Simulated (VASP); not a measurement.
# Mg2CdO3 (P6/mmm) in VASP: further runs, part 2 of 2

VASP 6.6.1.

**3. Single point, PBE**

This run uses another cell than the first one, of 18.47 Å³/atom.

INCAR reads:

```
ALGO = Normal
EDIFF = 1E-6
ENCUT = 600
GGA = PE
GGA_COMPAT = False
ISIF = 2
ISMEAR = 0
LASPH = True
LCHARG = True
LELF = True
LREAL = False
LVHAR = True
LWAVE = False
NBANDS = 26
NELM = 120
PREC = Accurate
SIGMA = 0.15
```

KPOINTS reads:

```
k-points
0
Gamma
  3 3 3
```

POSCAR reads:

```
Mg2CdO3
1.0
    6.4441590302     -0.0000000036      0.0000000000
   -3.2220795119      5.5808054280      0.0000000000
    0.0000000000      0.0000000000      3.0811705765
Mg Cd O
2 1 3
Direct
    0.3333333333      0.6666666667      0.0000000000
    0.6666666667      0.3333333333      0.0000000000
    0.0000000000      0.0000000000      0.5000000000
    0.5000000000      0.0000000000      0.0000000000
    0.0000000000      0.5000000000      0.0000000000
    0.5000000000      0.5000000000      0.0000000000
```

Potentials or basis: VASP PAW PBE potentials, release 64 (Mg, Cd, O).

Started as:

```
cat potpaw_PBE.64/Mg/POTCAR potpaw_PBE.64/Cd/POTCAR potpaw_PBE.64/O/POTCAR > POTCAR
mpirun -np 1 vasp_std > vasp.out
```

OUTCAR:

```text
EDIFF = 1E-6
   ENCUT = 600
   GGA = PE
   ISIF = 2
   ISMEAR = 0
   LASPH = True
   LREAL = False
   NELM = 120
   PREC = Accurate

 ion  position               nearest neighbor table
   1  0.333  0.667  0.000-   4 1.86   5 1.86   6 1.86
   2  0.667  0.333  0.000-   4 1.86   5 1.86   6 1.86
   3  0.000  0.000  0.500-
   4  0.500  0.000  0.000-   1 1.86   2 1.86
   5  0.000  0.500  0.000-   1 1.86   2 1.86
   6  0.500  0.500  0.000-   1 1.86   2 1.86

  LATTYP: Found a hexagonal cell.
 ALAT       =     6.4441590302
 C/A-ratio  =     0.4781338515

  Lattice vectors:

 A1 = (   6.4441590302,  -0.0000000036,   0.0000000000)
 A2 = (  -3.2220795119,   5.5808054280,   0.0000000000)
 A3 = (   0.0000000000,   0.0000000000,   3.0811705765)

Analysis of symmetry for initial positions (statically):
=====================================================================
 Subroutine PRICEL returns:
 Original cell was already a primitive cell.

 Routine SETGRP: Setting up the symmetry group for a
 hexagonal supercell.

 Subroutine GETGRP returns: Found 24 space group operations
 (whereof 24 operations were pure point group operations)
 out of a pool of 24 trial point group operations.

The static configuration has the point symmetry D_6h.

Analysis of symmetry for dynamics (positions and initial velocities):
=====================================================================
 Subroutine PRICEL returns:
 Original cell was already a primitive cell.

 Routine SETGRP: Setting up the symmetry group for a
 hexagonal supercell.

 Subroutine GETGRP returns: Found 24 space group operations
 (whereof 24 operations were pure point group operations)
 out of a pool of 24 trial point group operations.

The dynamic configuration has the point symmetry D_6h.

 Subroutine INISYM returns: Found 24 space group operations
 (whereof 24 operations are pure point group operations),
 and found     1 'primitive' translations

----------------------------------------------------------------------------------------

                                     Primitive cell

  volume of cell :     110.8100

  direct lattice vectors                    reciprocal lattice vectors
     6.444159030 -0.000000004  0.000000000     0.155179286  0.089592803  0.000000000
    -3.222079512  5.580805428  0.000000000     0.000000000  0.179185606  0.000000000
     0.000000000  0.000000000  3.081170576     0.000000000  0.000000000  0.324551976

  length of vectors
     6.444159030  6.444159030  3.081170576     0.179185606  0.179185606  0.324551976

  position of ions in fractional coordinates (direct lattice)
     0.333333333  0.666666667  0.000000000
     0.666666667  0.333333333  0.000000000
     0.000000000  0.000000000  0.500000000
     0.500000000  0.000000000  0.000000000
     0.000000000  0.500000000  0.000000000
     0.500000000  0.500000000  0.000000000

[... 23 lines left out ...]

  Length of vectors
     0.059728535  0.059728535  0.108183992

  Shift w.r.t. Gamma in fractional coordinates (k-lattice)
     0.000000000  0.000000000  0.000000000

 Subroutine IBZKPT returns following result:
 ===========================================

 Found      6 irreducible k-points:

 Following reciprocal coordinates:
            Coordinates               Weight
  0.000000  0.000000  0.000000      1.000000
  0.333333 -0.000000  0.000000      6.000000
  0.333333  0.333333  0.000000      2.000000
  0.000000  0.000000  0.333333      2.000000
  0.333333 -0.000000  0.333333     12.000000
  0.333333  0.333333  0.333333      4.000000
   k-points           NKPTS =      6   k-points in BZ     NKDIM =      6   number of bands    NBANDS=     26
   number of dos      NEDOS =    301   number of ions     NIONS =      6
   total plane-waves  NPLWV =  81648
   dimension x,y,z NGX =    54 NGY =   54 NGZ =   28
   dimension x,y,z NGXF=   108 NGYF=  108 NGZF=   56
   ions per type =               2   1   3
   NGX,Y,Z   is equivalent  to a cutoff of  13.93, 13.93, 15.11 a.u.
   NGXF,Y,Z  is equivalent  to a cutoff of  27.86, 27.86, 30.22 a.u.
 SYSTEM =  unknown system
   PREC   = accura    normal or accurate (medium, high low for compatibility)
   ISTART =      0    job   : 0-new  1-cont  2-samecut
   ICHARG =      2    charge: 1-file 2-atom 10-const
   ISPIN  =      1    spin polarized calculation?
   LNONCOLLINEAR =      F non collinear calculations
   LSORBIT =      F    spin-orbit coupling
   LASPH  =      T    aspherical Exc in radial PAW
   ENCUT  =  600.0 eV  44.10 Ry    6.64 a.u.  12.87 12.87  6.15*2*pi/ulx,y,z
   NELM   =    120;   NELMIN=  2; NELMDL= -5     # of ELM steps
   EDIFF  = 0.1E-05   stopping-criterion for ELM
   LREAL  =      F    real-space projection
   EDIFFG = 0.1E-04   stopping-criterion for IOM
   NSW    =      0    number of steps for IOM
   IBRION =     -1    ionic relax: 0-MD 1-quasi-New 2-CG
   NFREE  =      0    steps in history (QN), initial steepest desc. (CG)
   ISIF   =      2    stress and relaxation
   ISYM   =      2    0-nonsym 1-usesym 2-fastsym
   POTIM  = 0.5000    time-step for ionic-motion
   TEBEG  =    0.0;   TEEND  =   0.0 temperature during run
   PSTRESS=    0.0 pullay stress
   NELECT =      34.0000    total number of electrons
   NUPDOWN=      -1.0000    fix difference up-down
   EMIN   =  10.00;   EMAX   =-10.00  energy-range for DOS
   EFERMI =   0.00;   METHOD = LEGACY
   ISMEAR =     0;   SIGMA  =   0.15  broadening in eV -4-tet -1-fermi 0-gaus
   EFERMI_NEDOS =   21; number of points for ismear=-14 and -15
   IALGO  =     38    algorithm
   IMIX   =      4    mixing-type and parameters
     AMIX     =   0.40;   BMIX     =  1.00
     AMIX_MAG =   1.60;   BMIX_MAG =  1.00
  volume/ion in A,a.u.               =      18.47       124.63
  Fermi-wavevector in a.u.,A,eV,Ry     =   1.104184  2.086606 16.588531  1.219223
  Thomas-Fermi vector in A             =   2.240653
   LORBIT       =      0    0 simple, 1 ext, 2 COOP (PROOUT), +10 PAW based schemes
   GGA     = PE    functional components
   LHFCALC =     F    Hartree Fock is set to
   AEXX    =    0.0000 exact exchange contribution
   IVDW    =     0    specifies the selected vdW correction
   LEPSILON=     F    determine dielectric tensor
   LRPA    =     F    only Hartree local field effects (RPA)
 non-spin polarized calculation
 Gauss-broadening in eV      SIGMA  =   0.15
  energy-cutoff  :      600.00
  volume of cell :      110.81
 maximum number of plane-waves:      3711
 NGX is ok and might be reduce to    54

 number of electron      34.0000001 magnetization

 Free energy of the ion-electron system (eV)
  ---------------------------------------------------
  ext. energy  EPLUGINS =         0.00000000
  ---------------------------------------------------
  free energy    TOTEN  =       -24.83776298 eV

  energy without entropy =      -24.76046599  energy(sigma->0) =      -24.79911449

 E-fermi :  -0.5292     XC(G=0):  -8.5356

 val. band max:       -0.5387659349   @ k =   0.3333  -0.0000   0.0000
 cond. band min:      -0.4956222405   @ k =   0.3333   0.3333   0.0000
 fundamental gap:      0.0431436944
 Fermi energy:        -0.5291720069

 k-point     1 :       0.0000    0.0000    0.0000
  band No.  band energies     occupation
      1     -16.6265      2.00000
      2     -16.2491      2.00000
      3     -16.2491      2.00000
      4      -8.9747      2.00000
      5      -8.3616      2.00000
      6      -8.3616      2.00000
[... 163 lines left out ...]
     25      10.2078      0.00000
     26      10.4796      0.00000

------------------------ aborting loop because EDIFF is reached ----------------------------------------

  FORCE on cell =-STRESS in cart. coord.  units (eV):
  Direction    XX          YY          ZZ          XY          YZ          ZX
  --------------------------------------------------------------------------------------
  -------------------------------------------------------------------------------------
  Total       -0.4322613     -0.4322613     -0.2081115     -0.0000000     -0.0000000      0.0000000
  in kB       -6.2499716     -6.2499716     -3.0090382     -0.0000000     -0.0000000      0.0000000
  external PRESSURE =      -5.1696605 kB  Pullay stress =       0.0000000 kB

 VOLUME and BASIS-vectors are now :
 -----------------------------------------------------------------------------
  energy-cutoff  :      600.00
  volume of cell :      110.81
      direct lattice vectors                 reciprocal lattice vectors
     6.444159030 -0.000000004  0.000000000     0.155179286  0.089592803  0.000000000
    -3.222079512  5.580805428  0.000000000     0.000000000  0.179185606  0.000000000
     0.000000000  0.000000000  3.081170576     0.000000000  0.000000000  0.324551976

 POSITION                                       TOTAL-FORCE (eV/Angst)
 -----------------------------------------------------------------------------------
      0.00000      3.72054      0.00000         0.000000     -0.000000      0.000000
      3.22208      1.86027      0.00000        -0.000000      0.000000     -0.000000
      0.00000      0.00000      1.54059         0.000000     -0.000000      0.000000
      3.22208     -0.00000      0.00000         0.000000     -0.000000      0.000000
     -1.61104      2.79040      0.00000        -0.000000     -0.000000      0.000000
      1.61104      2.79040      0.00000         0.000000     -0.000000      0.000000
 -----------------------------------------------------------------------------------
    total drift:                                0.000000     -0.000000      0.000000

  FREE ENERGIE OF THE ION-ELECTRON SYSTEM (eV)
  ---------------------------------------------------
  free  energy   TOTEN  =       -24.8377629787 eV

  energy  without entropy=      -24.7604659942  energy(sigma->0) =      -24.79911449
```

OSZICAR:

```text
N       E                     dE             d eps       ncg     rms          rms(c)
DAV:   1     0.226862421242E+03    0.22686E+03   -0.17668E+04   312   0.130E+03
DAV:   2    -0.163612889100E+02   -0.24322E+03   -0.22491E+03   378   0.290E+02
DAV:   3    -0.365536761132E+02   -0.20192E+02   -0.20023E+02   330   0.859E+01
DAV:   4    -0.367240234661E+02   -0.17035E+00   -0.17025E+00   366   0.861E+00
DAV:   5    -0.367250816132E+02   -0.10581E-02   -0.10581E-02   338   0.664E-01    0.175E+01
DAV:   6    -0.261630411552E+02    0.10562E+02   -0.65135E+01   356   0.662E+01    0.118E+01
DAV:   7    -0.251734723611E+02    0.98957E+00   -0.60978E+00   326   0.155E+01    0.323E+00
DAV:   8    -0.248936910370E+02    0.27978E+00   -0.41712E-01   334   0.324E+00    0.220E+00
DAV:   9    -0.248386932163E+02    0.54998E-01   -0.13638E-01   332   0.289E+00    0.510E-01
DAV:  10    -0.248378299363E+02    0.86328E-03   -0.68942E-03   350   0.596E-01    0.254E-01
DAV:  11    -0.248379100827E+02   -0.80146E-04   -0.45513E-03   342   0.373E-01    0.808E-02
DAV:  12    -0.248377538480E+02    0.15623E-03   -0.49017E-04   336   0.143E-01    0.334E-02
DAV:  13    -0.248378071551E+02   -0.53307E-04   -0.10064E-04   332   0.594E-02    0.304E-02
DAV:  14    -0.248377628055E+02    0.44350E-04   -0.27192E-05   334   0.372E-02    0.206E-03
DAV:  15    -0.248377629787E+02   -0.17318E-06   -0.13567E-06   274   0.569E-03
   1 F= -.24837763E+02 E0= -.24799114E+02  d E =-.772970E-01
```

It took 33 s on 1 thread of Intel Xeon 8481C, shared host; peak memory 0.27 GiB.

What came out:

| Quantity | Value |
| --- | --- |
| Free energy | -24.8378 eV |
| Pressure | -0.5 GPa |
| Band gap on the k mesh | zero (bands 17 and 18 overlap by 0.18 eV) |

Levels at points of the mesh, in eV from the Fermi level:
```tsv
k point	band 13	band 14	band 15	band 16	band 17	band 18	band 19	band 20	band 21	band 22
(0.00, 0.00, 0.00)	-1.25	-1.25	-0.32	-0.18	0.04	0.04	3.81	4.83	4.83	6.69
```

Caveat: the k points lie up to 0.68 Å⁻¹ apart; semilocal functionals underestimate gaps, and a narrow one can read as zero.

The gap in the log of VASP goes by the Fermi energy; the results here count the filled bands.